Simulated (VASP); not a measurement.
Input of a VASP 6.6.1 run:

File POSCAR:

```
I
1.0
    0.0000000000      2.3731670717      3.0083300589
    1.7695847003      0.0000000000      3.0083300589
    1.7695847003      2.3731670717      0.0000000000
I
1
Direct
    0.0000000000      0.0000000000      0.0000000000
```

INCAR.step1

```
  PREC = Accurate
  ENCUT = 550
  ISMEAR = 0
  SIGMA = 0.1
  LREAL = F
  LASPH = T
  NELM = 120
  NBANDS = 10
  GGA = PE
  ALGO = Normal
  EDIFF = 1E-5
  LWAVE = T
  LCHARG = F
  GGA_COMPAT = F
```

The input INCAR.step2:

```
  PREC = Accurate
  ENCUT = 550
  EDIFF = 1E-6
  ISMEAR = 0
  SIGMA = 0.1
  LREAL = F
  LASPH = T
  NELM = 120
  ALGO = Normal
  ISIF = 2
  LWAVE = F
  LCHARG = F
  METAGGA = R2SCAN
  LMIXTAU = T
  NBANDS = 10
  ISTART = 1
  GGA_COMPAT = F
```

KPOINTS

```
regular mesh
0
Gamma
  6 6 6
```

Potentials or basis: VASP PAW PBE potentials, release 64 (I).

The run is started by

```sh
$ cat potpaw_PBE.64/I/POTCAR > POTCAR
$ cp INCAR.step1 INCAR
$ mpirun -np 1 vasp_std > vasp.out
$ cp INCAR.step2 INCAR
$ mpirun -np 1 vasp_std > vasp.out
```

(1) What does it give for the band gap on the k mesh?

(2) Predict the pressure.

Answers

(1) zero (an odd number of electrons rules out a gap without spin polarisation).

(2) 24.9 GPa.

Caveat: the k points lie up to 0.41 Å⁻¹ apart, too coarse for converged energies and pressures of a metal; the PAW data sets were made with another functional, which shifts forces and pressure a little; spin-orbit coupling is left out, which moves the levels of the heavy elements; an odd number of electrons without spin polarisation forces a metal; a magnetic or distorted state may lie lower.

Cost: the r2SCAN single point behind this needed 78 s (wall time) on one MPI rank of Intel Xeon (Emerald Rapids). The host was shared with other jobs, which can slow a run.
